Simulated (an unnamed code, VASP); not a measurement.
# One calculation of CdAg, two programs

Contents of INCAR:

```
SYSTEM = CdAg
  PREC = Accurate
  ENCUT = 500
  EDIFF = 1E-7
  ISMEAR = 1
  SIGMA = 0.1
  LREAL = .False.
  LASPH = .True.
  NELM = 120
  ALGO = Normal
  ISIF = 3
  LWAVE = .False.
  LCHARG = .False.
  IBRION = 2
  NSW = 80
  EDIFFG = -0.05
  GGA_COMPAT = .False.
  NELMIN = 4
```

Contents of KPOINTS:

```
regular mesh
0
Gamma
  10 10 10
  0 0 0
```

POSCAR

```
CdAg
1.0
    3.3300000000      0.0000000000      0.0000000000
    0.0000000000      3.3300000000      0.0000000000
    0.0000000000      0.0000000000      3.3300000000
Cd Ag
1 1
Direct
    0.5000000000      0.5000000000      0.5000000000
    0.0000000000      0.0000000000      0.0000000000
```

Input for the unnamed code:

```yaml
crystal:
  lattice:
    - [3.33, 0.0, 0.0]
    - [0.0, 3.33, 0.0]
    - [0.0, 0.0, 3.33]
  atoms:
    - { symbol: Cd, position: [0.5, 0.5, 0.5] }
    - { symbol: Ag, position: [0.0, 0.0, 0.0] }
basis:
  ecutwfc: 470.0
kpoints:
  mp_grid:
    grid: [10, 10, 10]
hamiltonian:
  xc: lda
  dispersion: none
scf:
  convergence:
    dr2_threshold: 1.0e-10
  occupations:
    method: cold
    width: 0.1
relax:
  f_tol: 0.05
  cell: {}
```

Alike in both runs: task relaxation of cell and atoms; functional LDA; k mesh 10 × 10 × 10; no spin polarisation.

|  | VASP | unnamed code |
| --- | --- | --- |
| version | VASP 6.6.1 | unnamed code |
| potentials or method | VASP PAW LDA potentials, release 64 (Cd, Ag), cutoff 500 eV | plane waves, PAW |
| occupations | methfessel-paxton of order 1, width 0.1 eV | cold, width 0.1 eV |
| valence electrons in the cell | 23 | 39 |

The unnamed code gave:

* relaxed volume (Å³/atom): 17.37
* relaxed length of the cell vector where the two differ most in proportion (Å): 3.263

Q: Which values does VASP return?

A: Relaxed volume (Å³/atom): 17.50; relaxed length of the cell vector where the two differ most in proportion (Å): 3.271.

LDA's correlation is that of Perdew and Zunger in VASP and of Perdew and Wang (1992) in the unnamed code. VASP's potentials hold 23 valence electrons a cell and the unnamed code's 39, so a difference there can come from the potentials and not from the codes.
